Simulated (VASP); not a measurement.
Input of a VASP 6.6.1 run:

Contents of INCAR:

```
SYSTEM = MnSb
PREC = Accurate ; ENCUT = 520
EDIFF = 1E-7 ; ISMEAR = 0
SIGMA = 0.05 ; LREAL = .False.
LASPH = .True. ; NELM = 150
ALGO = Normal ; ISIF = 2
LWAVE = .False. ; LCHARG = .False.
LMAXMIX = 4 ; LDAU = .True.
LDAUTYPE = 2 ; LDAUL = 2 -1
LDAUU = 1 0 ; LDAUJ = 0 0
LDAUPRINT = 1 ; GGA = PE
NBANDS = 26
```

KPOINTS

```
regular mesh
0
Gamma
  14 14 8
  0 0 0
```

Contents of POSCAR:

```
MnSb
1.0
    4.1500000000      0.0000000000      0.0000000000
   -2.0750000000      3.5940054257      0.0000000000
    0.0000000000      0.0000000000      5.7800000000
Mn Sb
2 2
Direct
    0.0000000000      0.0000000000      0.0000000000
    0.0000000000      0.0000000000      0.5000000000
    0.3333333333      0.6666666667      0.2500000000
    0.6666666667      0.3333333333      0.7500000000
```

Potentials or basis: VASP PAW PBE potentials, release 64 (Mn_pv, Sb).

Command:

```console
$ cat potpaw_PBE.64/Mn_pv/POTCAR potpaw_PBE.64/Sb/POTCAR > POTCAR
$ mpirun -np 1 vasp_std > vasp.out
```

(1) What does it give for the pressure?

(2) Predict the band gap on the k mesh.

## Answers

(1) -16.2 GPa.

(2) zero (bands 18 and 19 overlap by 0.40 eV).

Caveat: the cell stands under tension; spin-orbit coupling is left out, which moves the levels of the heavy elements; the run has no spin polarisation; U without spin polarisation on a metal has little footing; the U is typed as a test and isn't derived for this compound.

The PBE+U single point behind this (4 atoms in its input) needed 4.2 min of wall time on one MPI rank of AMD EPYC 7R13 (Zen 3). The host was shared, so the time is rough.
